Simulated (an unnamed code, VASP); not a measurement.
Two plane-wave programs on Na2Ta2AlSi

```
Na Ta Al Si
1.0
     3.64460    0.00000    0.00000
     0.00000    3.64460    0.00000
     0.00000    0.00000    8.33388
Na Ta Al Si
2 2 1 1
Direct
  0.50000 0.00000 0.99066
  0.00000 0.50000 0.99066
  0.50000 0.50000 0.60796
  0.00000 0.00000 0.40855
  0.50000 0.50000 0.28695
  0.00000 0.00000 0.71522
```

Change from the starting cell: species swapped into the LaYMn2Si2 type (P4mm, No. 99).

Alike in both runs: functional PBE; k mesh 4 × 4 × 3; occupations gaussian, width 0.2 eV; no spin polarisation.

The unnamed code relaxed the structure, and its values are those at the end. VASP's run is a single point on that final structure, the one shown.

```csv
,VASP,unnamed code
version,VASP 6.6.1,unnamed code
potentials or method,"VASP PAW PBE potentials, release 64 (Na_pv, Ta_pv, Al, Si)","scalar-relativistic, plane waves, PAW"
plane-wave cutoff (eV),520,420
valence electrons in the cell,43,51
```

The unnamed code gave:

```
gap on the k mesh at the Fermi level (eV) : none
pressure (GPa)                            : 0.2
rms of the force components (eV/Å)        : 0.021
```

Problem. Which values does VASP return?

Solution. gap on the k mesh at the Fermi level (eV): none; pressure (GPa): 0.2; rms of the force components (eV/Å): 0.020.

A gap of «none» marks a metal or a gap that the smearing closes. VASP's potentials hold 43 valence electrons a cell and the unnamed code's 51, so a difference there can come from the potentials and not from the codes.

The k mesh is coarse, so the values compare programs but aren't converged. Spin-orbit coupling is off throughout.

How long it took:

- unnamed code: 72 s of wall time on 1 thread of an Arm Neoverse V2, started by `dft run input.yaml --threads 1 --pin off --max-ram 2560MiB --backend cpu --events-out ev --progress --plain --runs-dir out`.

Each time is that of a single run on a host shared with other jobs, which can slow it. The unnamed code's time covers its whole relaxation, of 17 steps. The unnamed code was a development build.
